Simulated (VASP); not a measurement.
Co:

```xyz
4
Lattice="2.4706 0.0000 0.0000 -1.2353 2.1396 0.0000 0.0000 0.0000 8.0882" Properties=species:S:1:pos:R:3 pbc="T T T"
Co    1.2353    0.7132    6.0662
Co    0.0000    0.0000    4.0441
Co    0.0000    1.4264    2.0221
Co    0.0000    0.0000    0.0000
```

Base run:

```yaml
Program: VASP 6.6.1
Functional: BLYP
Potentials_or_basis: VASP PAW PBE potentials, release 64 (Co)
Cutoff: 520 eV
k_mesh: 12 × 12 × 4
Occupations: fermi-dirac, width 0.05 eV
Spin: collinear spin, ferromagnetic start
Starting_moments: "[2.0, 2.0, 2.0, 2.0] μB"
```

Its results: pressure 13.2 GPa; net moment 6.38 μB per cell; site moments Co +1.62, +1.59 (each value once) μB.

**Question.** The run is repeated on the same cell with these changes: functional from BLYP to RPBE. What comes out?

**Answer.** Pressure 9.9 GPa; net moment 6.62 μB per cell; site moments Co +1.68, +1.66 (each value once) μB.

Caveats: the cell stands under pressure; the PAW data sets were made with another functional, which shifts forces and pressure a little.

Wall time of the runs with 4 atoms in the input: RPBE single point, 4.2 min; BLYP single point, 6.7 min. They ran on one MPI rank of virtual AMD Turin. Launch command: `mpirun -np 1 vasp_std > vasp.out`. The times give a sense of scale, and aren't a controlled comparison. The hosts were shared, so the times are rough.
